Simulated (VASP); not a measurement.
# AlIn2As3 (I-4m2) in VASP: further runs

The runs below take AlIn2As3 through single point, relaxation of cell and atoms, with PBE.

All numbers are computed with VASP 6.6.1; they aren't measurements. Logs are shortened: lines on timing, memory, paths and dates and some standing lists are left out, and cuts for length are marked.

### Step 1. The cell of the first run

It takes space group I-4m2 (No. 119, tetragonal). Conventional cell: a = 4.024 Å, b = 4.024 Å, c = 17.073 Å, α = 90.00°, β = 90.00°, γ = 90.00°. Al (site symmetry -4m2) has 4 As at 2.46 Å within 3.3 Å. Within 3.3 Å of In (site symmetry 2mm) lie 4 As at 2.46 Å. Within 3.3 Å of As (site symmetry -4m2) lie 4 In at 2.46 Å. Within 3.3 Å of As (site symmetry 2mm) lie 2 Al at 2.46 Å and 2 In at 2.46 Å.

### Step 2. Single point, PBE

File INCAR:

```
SYSTEM = AlIn2As3
ALGO = Normal
EDIFF = 1E-6
ENCUT = 520
GGA = PE
ISIF = 2
ISMEAR = 0
LASPH = .True.
LCHARG = .False.
LREAL = .False.
LWAVE = .False.
NBANDS = 31
NELM = 100
PREC = Accurate
SIGMA = 0.1
```

File KPOINTS:

```
k-points
0
Gamma
  6 6 6
  0 0 0
```

File POSCAR:

```
AlIn2As3
1.0
   -2.0121097600      2.0121097600      8.5366587200
    2.0121097600     -2.0121097600      8.5366587200
    2.0121097600      2.0121097600     -8.5366587200
Al In As
1 2 3
Direct
    0.2500000000      0.7500000000      0.5000000000
    0.5833333300      0.0833333300      0.5000000000
    0.9166666700      0.4166666700      0.5000000000
    0.0000000000      0.0000000000      0.0000000000
    0.6666666700      0.6666666700      0.0000000000
    0.3333333300      0.3333333300      0.0000000000
```

Potentials or basis: VASP PAW PBE potentials, release 64 (Al, In_d, As).

Command:

```bash
cat potpaw_PBE.64/Al/POTCAR potpaw_PBE.64/In_d/POTCAR potpaw_PBE.64/As/POTCAR > POTCAR
mpirun -np 1 vasp_std > vasp.out
```

OUTCAR:

```text
SYSTEM = AlIn2As3
   EDIFF = 1E-6
   ENCUT = 520
   GGA = PE
   ISIF = 2
   ISMEAR = 0
   LASPH = .True.
   LREAL = .False.
   NELM = 100
   PREC = Accurate

 ion  position               nearest neighbor table
   1  0.250  0.750  0.500-   6 2.46   5 2.46   6 2.46   5 2.46
   2  0.583  0.083  0.500-   4 2.46   4 2.46   5 2.46   5 2.46   3 4.02   3 4.02   3 4.02   3 4.02

   3  0.917  0.417  0.500-   4 2.46   4 2.46   6 2.46   6 2.46   2 4.02   2 4.02   2 4.02   2 4.02

   4  0.000  0.000  0.000-   2 2.46   3 2.46   2 2.46   3 2.46
   5  0.667  0.667  0.000-   1 2.46   1 2.46   2 2.46   2 2.46
   6  0.333  0.333  0.000-   1 2.46   1 2.46   3 2.46   3 2.46

  LATTYP: Found a body centered tetragonal cell.
 ALAT       =     4.0242195200
 C/A-ratio  =     4.2426406798

  Lattice vectors:

 A1 = (  -2.0121097600,   2.0121097600,   8.5366587200)
 A2 = (   2.0121097600,  -2.0121097600,   8.5366587200)
 A3 = (   2.0121097600,   2.0121097600,  -8.5366587200)

Analysis of symmetry for initial positions (statically):
=====================================================================
 Subroutine PRICEL returns:
 Original cell was already a primitive cell.

 Routine SETGRP: Setting up the symmetry group for a
 body centered tetragonal supercell.

 Subroutine GETGRP returns: Found  8 space group operations
 (whereof  8 operations were pure point group operations)
 out of a pool of 16 trial point group operations.

The static configuration has the point symmetry D_2d.

Analysis of symmetry for dynamics (positions and initial velocities):
=====================================================================
 Subroutine PRICEL returns:
 Original cell was already a primitive cell.

 Routine SETGRP: Setting up the symmetry group for a
 body centered tetragonal supercell.

 Subroutine GETGRP returns: Found  8 space group operations
 (whereof  8 operations were pure point group operations)
 out of a pool of 16 trial point group operations.

The dynamic configuration has the point symmetry D_2d.

 Subroutine INISYM returns: Found  8 space group operations
 (whereof  8 operations are pure point group operations),
 and found     1 'primitive' translations

----------------------------------------------------------------------------------------

                                     Primitive cell

  volume of cell :     138.2456

  direct lattice vectors                    reciprocal lattice vectors
    -2.012109760  2.012109760  8.536658720     0.000000000  0.248495390  0.058570925
     2.012109760 -2.012109760  8.536658720     0.248495390  0.000000000  0.058570925
     2.012109760  2.012109760 -8.536658720     0.248495390  0.248495390  0.000000000

  length of vectors
     8.998428389  8.998428389  8.998428389     0.255304744  0.255304744  0.351425551

  position of ions in fractional coordinates (direct lattice)
     0.250000000  0.750000000  0.500000000
     0.583333330  0.083333330  0.500000000
     0.916666670  0.416666670  0.500000000
     0.000000000  0.000000000  0.000000000
     0.666666670  0.666666670  0.000000000
     0.333333330  0.333333330  0.000000000

  ion indices of the primitive-cell ions
   primitive index   ion index
                 1           1
                 2           2
                 3           3
                 4           4
                 5           5
                 6           6

----------------------------------------------------------------------------------------

 KPOINTS: k-points

Automatic generation of k-mesh.
 Grid dimensions read from file:
 generate k-points for:    6    6    6

 Generating k-lattice:

  Cartesian coordinates                     Fractional coordinates (reciprocal lattice)
     0.000000000  0.041415898  0.009761821     0.166666667  0.000000000  0.000000000
     0.041415898  0.000000000  0.009761821     0.000000000  0.166666667  0.000000000
     0.041415898  0.041415898  0.000000000     0.000000000  0.000000000  0.166666667

  Length of vectors
     0.042550791  0.042550791  0.058570925

  Shift w.r.t. Gamma in fractional coordinates (k-lattice)
     0.000000000  0.000000000  0.000000000

 Subroutine IBZKPT returns following result:
 ===========================================

 Found     30 irreducible k-points:

 Following reciprocal coordinates:
            Coordinates               Weight
  0.000000  0.000000  0.000000      1.000000
  0.166667  0.000000  0.000000      8.000000
  0.333333  0.000000  0.000000      8.000000
  0.500000 -0.000000  0.000000      4.000000
  0.166667  0.166667  0.000000      8.000000
  0.333333  0.166667  0.000000     16.000000
[... 16 lines left out ...]
 -0.333333 -0.333333  0.166667      8.000000
 -0.166667 -0.333333  0.166667      8.000000
 [... further k-points ...]
   k-points           NKPTS =     30   k-points in BZ     NKDIM =     30   number of bands    NBANDS=     31
   number of dos      NEDOS =    301   number of ions     NIONS =      6
[... 39 lines left out ...]
  Thomas-Fermi vector in A             =   2.254368
   LORBIT       =      0    0 simple, 1 ext, 2 COOP (PROOUT), +10 PAW based schemes
   GGA     = PE    functional components
   LHFCALC =     F    Hartree Fock is set to
   AEXX    =    0.0000 exact exchange contribution
   IVDW    =     0    specifies the selected vdW correction
   LEPSILON=     F    determine dielectric tensor
   LRPA    =     F    only Hartree local field effects (RPA)
 non-spin polarized calculation
 Gauss-broadening in eV      SIGMA  =   0.10
  energy-cutoff  :      520.00
  volume of cell :      138.25
 maximum number of plane-waves:      3759
 NGX is ok and might be reduce to    70

 number of electron      44.0000003 magnetization

 Free energy of the ion-electron system (eV)
  ---------------------------------------------------
  ext. energy  EPLUGINS =         0.00000000
  ---------------------------------------------------
  free energy    TOTEN  =       -23.39437473 eV

  energy without entropy =      -23.39437473  energy(sigma->0) =      -23.39437473

 E-fermi :   6.0517     XC(G=0):  -9.6046

 val. band max:        5.6377756050   @ k =   0.0000   0.0000   0.0000
 cond. band min:       6.7613186609   @ k =   0.0000   0.0000   0.0000
 fundamental gap:      1.1235430559
 Fermi energy:         6.0517133492

 k-point     1 :       0.0000    0.0000    0.0000
  band No.  band energies     occupation
      1      -9.3332      2.00000
      2      -9.1619      2.00000
      3      -9.0306      2.00000
      4      -9.0306      2.00000
      5      -8.9546      2.00000
      6      -8.9546      2.00000
[... 23 lines left out ...]
     30       9.6946      0.00000
     31      13.6822      0.00000

 k-point     2 :       0.1667    0.0000    0.0000
  band No.  band energies     occupation
      1      -9.3219      2.00000
      2      -9.1536      2.00000
      3      -9.0690      2.00000
      4      -9.0255      2.00000
      5      -8.9764      2.00000
      6      -8.9603      2.00000
[... 23 lines left out ...]
     30      10.5342      0.00000
     31      11.5973      0.00000

 k-point     3 :       0.3333    0.0000    0.0000
  band No.  band energies     occupation
      1      -9.3094      2.00000
      2      -9.1685      2.00000
      3      -9.1101      2.00000
      4      -9.0123      2.00000
      5      -9.0006      2.00000
      6      -8.9750      2.00000
[... 23 lines left out ...]
     30      10.9834      0.00000
     31      11.4468      0.00000

 k-point     4 :       0.5000   -0.0000    0.0000
  band No.  band energies     occupation
      1      -9.3095      2.00000
      2      -9.1924      2.00000
      3      -9.1128      2.00000
      4      -9.0047      2.00000
      5      -8.9980      2.00000
      6      -8.9902      2.00000
[... 635 lines left out ...]
     30      11.3360      0.00000
     31      12.0503      0.00000

 k-point    23 :      -0.3333   -0.3333    0.1667
  band No.  band energies     occupation
      1      -9.3142      2.00000
      2      -9.1505      2.00000
      3      -9.0977      2.00000
      4      -9.0170      2.00000
      5      -8.9800      2.00000
      6      -8.9681      2.00000
[... 23 lines left out ...]
     30      10.9762      0.00000
     31      11.0962      0.00000

 k-point    24 :      -0.1667   -0.3333    0.1667
  band No.  band energies     occupation
      1      -9.3203      2.00000
      2      -9.1576      2.00000
      3      -9.0685      2.00000
      4      -9.0257      2.00000
      5      -8.9760      2.00000
      6      -8.9600      2.00000
[... 23 lines left out ...]
     30      10.4639      0.00000
     31      11.1651      0.00000

 [... further k-points ...]

------------------------ aborting loop because EDIFF is reached ----------------------------------------

  FORCE on cell =-STRESS in cart. coord.  units (eV):
  Direction    XX          YY          ZZ          XY          YZ          ZX
  --------------------------------------------------------------------------------------
  -------------------------------------------------------------------------------------
  Total       13.1144469     13.1144469     12.9274775      0.0000000      0.0000000      0.0000000
  in kB      151.9880056    151.9880056    149.8211501      0.0000000      0.0000000      0.0000000
  external PRESSURE =     151.2657204 kB  Pullay stress =       0.0000000 kB

 VOLUME and BASIS-vectors are now :
 -----------------------------------------------------------------------------
  energy-cutoff  :      520.00
  volume of cell :      138.25
      direct lattice vectors                 reciprocal lattice vectors
    -2.012109760  2.012109760  8.536658720     0.000000000  0.248495390  0.058570925
     2.012109760 -2.012109760  8.536658720     0.248495390  0.000000000  0.058570925
     2.012109760  2.012109760 -8.536658720     0.248495390  0.248495390  0.000000000

 POSITION                                       TOTAL-FORCE (eV/Angst)
 -----------------------------------------------------------------------------------
      2.01211     -0.00000      4.26833        -0.000000     -0.000000     -0.000000
      0.00000      2.01211      1.42278        -0.000000     -0.000000      0.085791
      0.00000      2.01211      7.11388        -0.000000     -0.000000     -0.085791
      0.00000      0.00000      0.00000        -0.000000     -0.000000     -0.000000
      0.00000      0.00000     11.38221         0.000000      0.000000      1.941829
      0.00000      0.00000      5.69111         0.000000      0.000000     -1.941829
 -----------------------------------------------------------------------------------
    total drift:                               -0.000000      0.000000     -0.000000

  FREE ENERGIE OF THE ION-ELECTRON SYSTEM (eV)
  ---------------------------------------------------
  free  energy   TOTEN  =       -23.3943747282 eV

  energy  without entropy=      -23.3943747282  energy(sigma->0) =      -23.39437473
```

Run time: 5.5 min. Hardware: 1 thread of Intel Xeon 6975P-C (Granite Rapids), shared host; peak memory 0.72 GiB.

Results:

```
Free energy            : -23.3944 eV
Pressure               : 15.1 GPa
Largest force          : 1.942 eV/Å
Band gap on the k mesh : 1.12 eV
```

Forces in eV/Å, atoms in the order of the input:
```
Al   0.000  0.000  0.000
In   0.000  0.000  0.086
In   0.000  0.000 -0.086
As   0.000  0.000  0.000
As   0.000  0.000  1.942
As   0.000  0.000 -1.942
```

Levels at points of the mesh, in eV from the valence-band top:
| k point | band 20 | band 21 | band 22 | band 23 | band 24 | band 25 |
| --- | --- | --- | --- | --- | --- | --- |
| (0.00, 0.00, 0.00) | -0.03 | 0.00 | 0.00 | 1.12 | 1.59 | 1.82 |
| (0.50, 0.00, 0.00) | -1.14 | -1.14 | -1.07 | 1.60 | 2.80 | 2.99 |
| (0.50, 0.50, 0.00) | -3.27 | -2.73 | -2.72 | 1.25 | 2.07 | 2.86 |
| (0.50, 0.50, 0.50) | -1.17 | -0.84 | -0.84 | 1.26 | 2.06 | 2.82 |

Caveat: the cell stands under pressure; spin-orbit coupling is left out, which moves the levels of the heavy elements; forces of over 1 eV/Å act on the atoms, so gaps and moduli don't describe the material at rest. A k mesh can miss the band edges.

### Step 3. Single point, PBE

This run uses another cell than the first one, of 27.33 Å³/atom.

File INCAR:

```
SYSTEM = AlIn2As3
  PREC = Accurate
  ENCUT = 520
  EDIFF = 1E-7
  ISMEAR = 0
  SIGMA = 0.1
  LREAL = .FALSE.
  LASPH = .TRUE.
  NELM = 80
  ALGO = Normal
  ISIF = 2
  LWAVE = .FALSE.
  LCHARG = .FALSE.
  GGA = PE
  NBANDS = 31
```

File KPOINTS:

```
Automatic mesh
0
G
  6 6 6
  0 0 0
```

File POSCAR:

```
AlIn2As3
1.0
   -2.1293021626      2.1293021626      9.0432842244
    2.1293021626     -2.1293021626      9.0432842244
    2.1293021626      2.1293021626     -9.0432842244
Al In As
1 2 3
Direct
    0.2500000000      0.7500000000      0.5000000000
    0.5875155212      0.0875155212      0.5000000000
    0.9124844788      0.4124844788      0.5000000000
    0.0000000000      0.0000000000      0.0000000000
    0.6759418284      0.6759418284      0.0000000000
    0.3240581716      0.3240581716      0.0000000000
```

Potentials or basis: VASP PAW PBE potentials, release 64 (Al, In_d, As).

Command:

```bash
cat potpaw_PBE.64/Al/POTCAR potpaw_PBE.64/In_d/POTCAR potpaw_PBE.64/As/POTCAR > POTCAR
mpirun -np 1 vasp_std > vasp.out
```

Wall time 6.2 min (1 thread of Intel Xeon 6975P-C (Granite Rapids), shared host); peak memory 0.76 GiB.

It converged, with:

| Quantity | Value |
| --- | --- |
| Free energy | -24.7181 eV |
| Pressure | 0.1 GPa |
| Largest force | 0.007 eV/Å |
| Band gap on the k mesh | 0.12 eV |

Forces on the atoms (eV/Å):
```
Al   0.000  0.000  0.000
In   0.000  0.000 -0.005
In   0.000  0.000  0.005
As   0.000  0.000  0.000
As   0.000  0.000  0.007
As   0.000  0.000 -0.007
```

Levels at points of the mesh, in eV from the valence-band top:
```csv
k point,band 19,band 20,band 21,band 22,band 23,band 24,band 25,band 26
"(0.00, 0.00, 0.00)",-1.55,-0.20,0.00,0.00,0.12,1.76,1.97,2.47
"(0.50, 0.00, 0.00)",-1.47,-0.92,-0.78,-0.68,1.09,2.23,2.50,4.23
"(0.50, 0.50, 0.00)",-2.60,-2.57,-2.15,-2.13,1.55,1.94,3.04,3.14
"(0.50, 0.50, 0.50)",-0.92,-0.92,-0.61,-0.61,1.39,1.97,2.45,2.53
```

Caveat: semilocal functionals underestimate gaps, and a narrow one can read as zero; spin-orbit coupling is left out, which moves the levels of the heavy elements.

### Step 4. Relaxation of cell and atoms, PBE

File INCAR:

```
PREC = Accurate
ENCUT = 600
EDIFF = 1E-6
ISMEAR = 0
SIGMA = 0.1
LREAL = F
LASPH = T
NELM = 100
ALGO = Normal
ISIF = 3
LWAVE = F
LCHARG = F
GGA = PE
IBRION = 2
NSW = 90
EDIFFG = -0.04
```

File KPOINTS:

```
regular mesh
0
Gamma
  6 6 6
```

File POSCAR:

```
AlIn2As3
1.0
   -2.0121097600      2.0121097600      8.5366587200
    2.0121097600     -2.0121097600      8.5366587200
    2.0121097600      2.0121097600     -8.5366587200
Al In As
1 2 3
Direct
    0.2500000000      0.7500000000      0.5000000000
    0.5833333300      0.0833333300      0.5000000000
    0.9166666700      0.4166666700      0.5000000000
    0.0000000000      0.0000000000      0.0000000000
    0.6666666700      0.6666666700      0.0000000000
    0.3333333300      0.3333333300      0.0000000000
```

Command:

```bash
cat potpaw_PBE.64/Al/POTCAR potpaw_PBE.64/In_d/POTCAR potpaw_PBE.64/As/POTCAR > POTCAR
mpirun -np 1 vasp_std > vasp.out
```

Wall time 28 min (1 thread of Intel Xeon 6975P-C (Granite Rapids), shared host); peak memory 0.92 GiB.

It converged, with:

```
Free energy                           : -24.7153 eV
Relaxed volume                        : 27.37 Å³/atom
Relaxed cell                          : a = 9.534 Å, b = 9.534 Å, c = 9.534 Å, α = 154.17°, β = 154.17°, γ = 36.85°
Space group after relaxing (to 0.1 Å) : I-4m2 (No. 119)
Energy gained by relaxing             : 220.1 meV/atom
Ionic steps                           : 9
Pressure after relaxing               : 0.1 GPa
Largest force after relaxing          : 0.020 eV/Å
Band gap on the k mesh                : 0.11 eV
```

Forces on the atoms (eV/Å):
```
Al   0.000  0.000  0.000
In   0.000  0.000 -0.020
In   0.000  0.000  0.020
As   0.000  0.000  0.000
As   0.000  0.000 -0.005
As   0.000  0.000  0.005
```

Step by step:
| step | energy change (eV) | largest force (eV/Å) | pressure (GPa) | volume (Å³) |
| --- | --- | --- | --- | --- |
| 1 | 0.0000 | 1.9419 | 15.14 | 138.25 |
| 2 | -0.8890 | 0.3687 | -4.98 | 186.56 |
| 3 | -1.2277 | 0.6280 | -0.41 | 166.59 |
| 4 | -1.2274 | 0.6454 | -0.23 | 165.99 |
| 5 | -1.2685 | 0.4524 | -0.05 | 165.15 |
| 6 | -1.3136 | 0.2306 | 0.53 | 162.86 |
| 7 | -1.3190 | 0.0696 | -0.35 | 165.52 |
| 8 | -1.3199 | 0.0790 | -0.13 | 164.78 |
| 9 | -1.3208 | 0.0200 | 0.05 | 164.24 |

Final structure:
```
Al In As
1.0
    -2.13061    2.13061    9.04519
     2.13061   -2.13061    9.04519
     2.13061    2.13061   -9.04519
Al In As
1 2 3
Direct
  0.25000 0.75000 0.50000
  0.58764 0.08764 0.50000
  0.91236 0.41236 0.50000
  0.00000 0.00000 0.00000
  0.67607 0.67607 0.00000
  0.32393 0.32393 0.00000
```

Levels at points of the mesh, in eV from the valence-band top:
```
           k point  band 18  band 19  band 20  band 21  band 22  band 23  band 24  band 25  band 26
(0.00, 0.00, 0.00)    -1.55    -1.55    -0.20     0.00     0.00     0.11     1.76     1.97     2.47
(0.50, 0.00, 0.00)    -2.20    -1.47    -0.92    -0.78    -0.67     1.09     2.22     2.50     4.23
(0.50, 0.50, 0.00)    -2.67    -2.59    -2.56    -2.14    -2.13     1.55     1.94     3.04     3.15
(0.50, 0.50, 0.50)    -2.16    -0.92    -0.92    -0.60    -0.60     1.38     1.96     2.44     2.52
```

Caveat: the volume moved by over 15 % at a fixed basis, so the end points are rough; semilocal functionals underestimate gaps, and a narrow one can read as zero; spin-orbit coupling is left out, which moves the levels of the heavy elements.

### Step 5. The runs side by side

```tsv
task	cell	cutoff (eV)	gap on the mesh (eV)	pressure (GPa)	largest force (eV/Å)
single point	a = 8.998 Å, angles 154.2, 154.2, 36.9°, 6 atoms, atomic positions A	520	1.12	15.1	1.94
single point	a = 9.531 Å, angles 154.2, 154.2, 36.8°, 6 atoms, atomic positions B	520	0.12	0.1	0.01
relaxation of cell and atoms	relaxed from a = 8.998 Å, angles 154.2, 154.2, 36.9°, 6 atoms, atomic positions A	600	0.11	0.1	0.02
```

Alike in all rows: level PBE; potentials or basis VASP PAW PBE potentials, release 64 (Al, In_d, As); no spin polarisation; k mesh 6 × 6 × 6; smearing gaussian 0.1 eV.

Caveats: spin-orbit coupling is left out, which moves the levels of the heavy elements; semilocal functionals underestimate gaps, and a narrow one can read as zero (at least some runs); the cell stands under pressure (at least some runs); forces of over 1 eV/Å act on the atoms, so gaps and moduli don't describe the material at rest (at least some runs); the volume moved by over 15 % at a fixed basis, so the end points are rough (at least some runs).

Absolute energies hang on the potentials; compare differences alone.
